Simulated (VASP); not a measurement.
# PdSeO in VASP: a series of runs

The runs below take PdSeO through single point, with r2SCAN.

All numbers are computed with VASP 6.6.1; they aren't measurements. Logs are shortened: lines on timing, memory, paths and dates and some standing lists are left out, and cuts for length are marked.

**1. The cell of the first run**

The cell holds a slab with vacuum, 3 atoms: a = 3.379 Å, b = 3.379 Å, c = 29.353 Å, α = 90.00°, β = 90.00°, γ = 120.00°.

**2. Single point, r2SCAN**

POSCAR reads:

```
PdSeO
1.0
    3.3791011829      0.0000000000      0.0000000000
   -1.6895505914      2.9263874663      0.0000000000
    0.0000000000      0.0000000000     29.3526821848
Pd O Se
1 1 1
Direct
    0.0000000000      0.0000000000      0.3116441162
    0.3333333333      0.6666666667      0.3434221421
    0.6666666667      0.3333333333      0.2647815372
```

INCAR.step1 reads:

```
SYSTEM = PdSeO
PREC = Accurate
ENCUT = 520
ISMEAR = -1
SIGMA = 0.02
LREAL = .FALSE.
LASPH = .TRUE.
NELM = 80
LDIPOL = .TRUE.
IDIPOL = 3
DIPOL = 0.5 0.5 0.307
NBANDS = 18
GGA = PE
ALGO = Normal
EDIFF = 1E-4
LWAVE = .TRUE.
LCHARG = .FALSE.
```

INCAR.step2 reads:

```
SYSTEM = PdSeO
PREC = Accurate
ENCUT = 520
EDIFF = 1E-6
ISMEAR = -1
SIGMA = 0.02
LREAL = .FALSE.
LASPH = .TRUE.
NELM = 80
ALGO = Normal
ISIF = 2
LWAVE = .FALSE.
LCHARG = .FALSE.
LDIPOL = .TRUE.
IDIPOL = 3
DIPOL = 0.5 0.5 0.307
METAGGA = R2SCAN
LMIXTAU = .TRUE.
NBANDS = 18
ISTART = 1
```

KPOINTS reads:

```
Automatic mesh
0
G
  12 12 1
  0 0 0
```

Potentials or basis: VASP PAW PBE potentials, release 64 (Pd, O, Se).

Launch:

```bash
cat potpaw_PBE.64/Pd/POTCAR potpaw_PBE.64/O/POTCAR potpaw_PBE.64/Se/POTCAR > POTCAR
cp INCAR.step1 INCAR
mpirun -np 1 vasp_std > vasp.out
cp INCAR.step2 INCAR
mpirun -np 1 vasp_std > vasp.out
```

OUTCAR:

```text
SYSTEM = PdSeO
   PREC = Accurate
   ENCUT = 520
   EDIFF = 1E-6
   ISMEAR = -1
   LREAL = .FALSE.
   LASPH = .TRUE.
   NELM = 80
   ISIF = 2
   METAGGA = R2SCAN
   ISTART = 1

 ion  position               nearest neighbor table
   1  0.000  0.000  0.312-   2 2.16   2 2.16   2 2.16   3 2.39   3 2.39   3 2.39
   2  0.333  0.667  0.343-   1 2.16   1 2.16   1 2.16
   3  0.667  0.333  0.265-   1 2.39   1 2.39   1 2.39

  LATTYP: Found a hexagonal cell.
 ALAT       =     3.3791011829
 C/A-ratio  =     8.6865354412

  Lattice vectors:

 A1 = (   3.3791011829,   0.0000000000,   0.0000000000)
 A2 = (  -1.6895505914,   2.9263874663,   0.0000000000)
 A3 = (   0.0000000000,   0.0000000000,  29.3526821848)

Analysis of symmetry for initial positions (statically):
=====================================================================
 Subroutine PRICEL returns:
 Original cell was already a primitive cell.

 Routine SETGRP: Setting up the symmetry group for a
 hexagonal supercell.

 Subroutine GETGRP returns: Found  6 space group operations
 (whereof  6 operations were pure point group operations)
 out of a pool of 24 trial point group operations.

The static configuration has the point symmetry C_3v.

Analysis of symmetry for dynamics (positions and initial velocities):
=====================================================================
 Subroutine PRICEL returns:
 Original cell was already a primitive cell.

 Routine SETGRP: Setting up the symmetry group for a
 hexagonal supercell.

 Subroutine GETGRP returns: Found  6 space group operations
 (whereof  6 operations were pure point group operations)
 out of a pool of 24 trial point group operations.

The dynamic configuration has the point symmetry C_3v.

 Subroutine INISYM returns: Found  6 space group operations
 (whereof  6 operations are pure point group operations),
 and found     1 'primitive' translations

----------------------------------------------------------------------------------------

                                     Primitive cell

  volume of cell :     290.2557

  direct lattice vectors                    reciprocal lattice vectors
     3.379101183  0.000000000  0.000000000     0.295936684  0.170859124  0.000000000
    -1.689550591  2.926387466  0.000000000     0.000000000  0.341718249  0.000000000
     0.000000000  0.000000000 29.352682185     0.000000000  0.000000000  0.034068437

  length of vectors
     3.379101183  3.379101183 29.352682185     0.341718249  0.341718249  0.034068437

  position of ions in fractional coordinates (direct lattice)
     0.000000000  0.000000000  0.311644116
     0.333333333  0.666666667  0.343422142
     0.666666667  0.333333333  0.264781537

  ion indices of the primitive-cell ions
   primitive index   ion index
                 1           1
                 2           2
                 3           3

----------------------------------------------------------------------------------------

 KPOINTS: Automatic mesh

Automatic generation of k-mesh.
 Grid dimensions read from file:
 generate k-points for:   12   12    1

 Generating k-lattice:

  Cartesian coordinates                     Fractional coordinates (reciprocal lattice)
     0.024661390  0.014238260  0.000000000     0.083333333 -0.000000000  0.000000000
     0.000000000  0.028476521  0.000000000     0.000000000  0.083333333  0.000000000
     0.000000000  0.000000000  0.034068437     0.000000000  0.000000000  1.000000000

  Length of vectors
     0.028476521  0.028476521  0.034068437

  Shift w.r.t. Gamma in fractional coordinates (k-lattice)
     0.000000000  0.000000000  0.000000000

 Subroutine IBZKPT returns following result:
 ===========================================

 Found     19 irreducible k-points:

 Following reciprocal coordinates:
            Coordinates               Weight
  0.000000  0.000000  0.000000      1.000000
  0.083333  0.000000  0.000000      6.000000
  0.166667  0.000000  0.000000      6.000000
  0.250000  0.000000  0.000000      6.000000
  0.333333 -0.000000  0.000000      6.000000
  0.416667  0.000000  0.000000      6.000000
[... 11 lines left out ...]
  0.333333  0.250000  0.000000     12.000000
  0.333333  0.333333  0.000000      2.000000
   k-points           NKPTS =     19   k-points in BZ     NKDIM =     19   number of bands    NBANDS=     18
   number of dos      NEDOS =    301   number of ions     NIONS =      3
   total plane-waves  NPLWV = 175616
   dimension x,y,z NGX =    28 NGY =   28 NGZ =  224
   dimension x,y,z NGXF=    56 NGYF=   56 NGZF=  448
   ions per type =               1   1   1
   NGX,Y,Z   is equivalent  to a cutoff of  13.78, 13.78, 12.69 a.u.
   NGXF,Y,Z  is equivalent  to a cutoff of  27.55, 27.55, 25.37 a.u.
 SYSTEM =  PdSeO
   PREC   = accura    normal or accurate (medium, high low for compatibility)
   ISTART =      1    job   : 0-new  1-cont  2-samecut
   ICHARG =      0    charge: 1-file 2-atom 10-const
   ISPIN  =      1    spin polarized calculation?
   LNONCOLLINEAR =      F non collinear calculations
   LSORBIT =      F    spin-orbit coupling
   LASPH  =      T    aspherical Exc in radial PAW
   ENCUT  =  520.0 eV  38.22 Ry    6.18 a.u.   6.28  6.28 54.58*2*pi/ulx,y,z
   NELM   =     80;   NELMIN=  2; NELMDL=  0     # of ELM steps
   EDIFF  = 0.1E-05   stopping-criterion for ELM
   LREAL  =      F    real-space projection
   EDIFFG = 0.1E-04   stopping-criterion for IOM
   NSW    =      0    number of steps for IOM
   IBRION =     -1    ionic relax: 0-MD 1-quasi-New 2-CG
   NFREE  =      0    steps in history (QN), initial steepest desc. (CG)
   ISIF   =      2    stress and relaxation
   ISYM   =      2    0-nonsym 1-usesym 2-fastsym
   POTIM  = 0.5000    time-step for ionic-motion
   TEBEG  =    0.0;   TEEND  =   0.0 temperature during run
   PSTRESS=    0.0 pullay stress
   NELECT =      22.0000    total number of electrons
   NUPDOWN=      -1.0000    fix difference up-down
   EMIN   =  10.00;   EMAX   =-10.00  energy-range for DOS
   EFERMI =   0.00;   METHOD = LEGACY
   ISMEAR =    -1;   SIGMA  =   0.02  broadening in eV -4-tet -1-fermi 0-gaus
   EFERMI_NEDOS =   21; number of points for ismear=-14 and -15
   IALGO  =     38    algorithm
   IMIX   =      4    mixing-type and parameters
     AMIX     =   0.40;   BMIX     =  1.00
     AMIX_MAG =   1.60;   BMIX_MAG =  1.00
  volume/ion in A,a.u.               =      96.75       652.91
  Fermi-wavevector in a.u.,A,eV,Ry     =   0.692823  1.309245  6.530842  0.480003
  Thomas-Fermi vector in A             =   1.774863
   LORBIT       =      0    0 simple, 1 ext, 2 COOP (PROOUT), +10 PAW based schemes
   METAGGA = R2SCAN    functional components
   LHFCALC =     F    Hartree Fock is set to
   AEXX    =    0.0000 exact exchange contribution
   IVDW    =     0    specifies the selected vdW correction
   LEPSILON=     F    determine dielectric tensor
   LRPA    =     F    only Hartree local field effects (RPA)
 non-spin polarized calculation
  energy-cutoff  :      520.00
  volume of cell :      290.26
 maximum number of plane-waves:      7844
 NGX is ok and might be reduce to    28
   NGX = 13   NGY = 13   NGZ =109

 number of electron      22.0000001 magnetization

 dipolmoment           0.000000      0.000000      0.155728 electrons x Angstroem

 Free energy of the ion-electron system (eV)
  ---------------------------------------------------
  ext. energy  EPLUGINS =         0.00000000
  ---------------------------------------------------
  free energy    TOTEN  =       -43.64192209 eV

  energy without entropy =      -43.64192199  energy(sigma->0) =      -43.64192204

 E-fermi :  -4.5920     XC(G=0):  -2.1342

 val. band max:       -4.8757785563   @ k =   0.1667   0.0833   0.0000
 cond. band min:      -4.3527228045   @ k =   0.3333   0.3333   0.0000
 fundamental gap:      0.5230557518
 Fermi energy:        -4.5919623917

 k-point     1 :       0.0000    0.0000    0.0000
  band No.  band energies     occupation
      1     -22.7768      2.00000
      2     -19.3196      2.00000
      3     -10.3427      2.00000
      4     -10.3427      2.00000
      5     -10.2200      2.00000
      6      -7.9538      2.00000
[... 10 lines left out ...]
     17       2.1121      0.00000
     18       2.9891      0.00000

 k-point     2 :       0.0833    0.0000    0.0000
  band No.  band energies     occupation
      1     -22.7505      2.00000
      2     -19.2755      2.00000
      3     -10.4979      2.00000
      4     -10.2867      2.00000
      5      -9.9778      2.00000
      6      -8.0610      2.00000
[... 10 lines left out ...]
     17       2.2687      0.00000
     18       3.1144      0.00000

 k-point     3 :       0.1667    0.0000    0.0000
  band No.  band energies     occupation
      1     -22.6814      2.00000
      2     -19.1427      2.00000
      3     -10.5794      2.00000
      4     -10.1370      2.00000
      5      -9.6585      2.00000
      6      -8.3986      2.00000
[... 10 lines left out ...]
     17       2.7052      0.00000
     18       3.4489      0.00000

 k-point     4 :       0.2500    0.0000    0.0000
  band No.  band energies     occupation
      1     -22.5945      2.00000
      2     -18.9272      2.00000
      3     -10.5364      2.00000
      4      -9.9547      2.00000
      5      -9.5682      2.00000
      6      -8.7240      2.00000
[... 270 lines left out ...]
      4      -9.5937      2.00000
      5      -9.4600      2.00000
      6      -9.1123      2.00000
[... 10 lines left out ...]
     17       4.9007      0.00000
     18       5.2062      0.00000

 k-point    18 :       0.3333    0.2500    0.0000
  band No.  band energies     occupation
      1     -22.4292      2.00000
      2     -18.2065      2.00000
      3     -10.8050      2.00000
      4      -9.7220      2.00000
      5      -9.2930      2.00000
      6      -8.9393      2.00000
[... 10 lines left out ...]
     17       5.3264      0.00000
     18       5.9486      0.00000

 k-point    19 :       0.3333    0.3333    0.0000
  band No.  band energies     occupation
      1     -22.4219      2.00000
      2     -18.1560      2.00000
      3     -10.7436      2.00000
      4      -9.7442      2.00000
      5      -9.3369      2.00000
      6      -8.8690      2.00000
[... 10 lines left out ...]
     17       6.2015      0.00000
     18       6.4086      0.00000

------------------------ aborting loop because EDIFF is reached ----------------------------------------

 vacuum level on the upper side and lower side of the slab       (xc-potential included)         1.394        -1.405

  FORCE on cell =-STRESS in cart. coord.  units (eV):
  Direction    XX          YY          ZZ          XY          YZ          ZX
  --------------------------------------------------------------------------------------
  -------------------------------------------------------------------------------------
  Total        0.1096158      0.1096158      0.0371362      0.0000000      0.0000000      0.0000000
  in kB        0.6050662      0.6050662      0.2049877      0.0000000      0.0000000      0.0000000
  external PRESSURE =       0.4717067 kB  Pullay stress =       0.0000000 kB

 VOLUME and BASIS-vectors are now :
 -----------------------------------------------------------------------------
  energy-cutoff  :      520.00
  volume of cell :      290.26
      direct lattice vectors                 reciprocal lattice vectors
     3.379101183  0.000000000  0.000000000     0.295936684  0.170859124  0.000000000
    -1.689550591  2.926387466  0.000000000     0.000000000  0.341718249  0.000000000
     0.000000000  0.000000000 29.352682185     0.000000000  0.000000000  0.034068437

 POSITION                                       TOTAL-FORCE (eV/Angst)
 -----------------------------------------------------------------------------------
      0.00000      0.00000      9.14759         0.000000      0.000000      0.013931
     -0.00000      1.95092     10.08036         0.000000     -0.000000      0.019391
      1.68955      0.97546      7.77205        -0.000000      0.000000     -0.033323
 -----------------------------------------------------------------------------------
    total drift:                                0.000001     -0.000000      0.003646

  FREE ENERGIE OF THE ION-ELECTRON SYSTEM (eV)
  ---------------------------------------------------
  free  energy   TOTEN  =       -43.6419220921 eV

  energy  without entropy=      -43.6419219909  energy(sigma->0) =      -43.64192204

 vacuum level on the upper side and lower side of the slab         3.253         0.402
```

Wall time 6 min (1 thread of AMD EPYC 9R45 (Zen 5), shared host); peak memory 0.5 GiB.

Results:

| Item | Value |
| --- | --- |
| Free energy | -43.6419 eV |
| Largest force | 0.033 eV/Å |
| Band gap on the k mesh | 0.52 eV (least direct gap 1.19 eV) |

Forces on the atoms (eV/Å):
```
Pd   0.000  0.000  0.014
O    0.000  0.000  0.019
Se   0.000  0.000 -0.033
```

Levels at points of the mesh, in eV from the valence-band top:
```
           k point  band 8  band 9  band 10  band 11  band 12  band 13  band 14  band 15
(0.00, 0.00, 0.00)   -1.90   -0.37    -0.37    -0.34     2.86     2.86     5.02     5.63
(0.50, 0.00, 0.00)   -2.71   -1.94    -1.78    -0.87     1.82     2.39     6.67     7.63
```

Caveat: the PAW data sets were made with another functional, which shifts forces and pressure a little.

(Continued in part 2 of 2.)
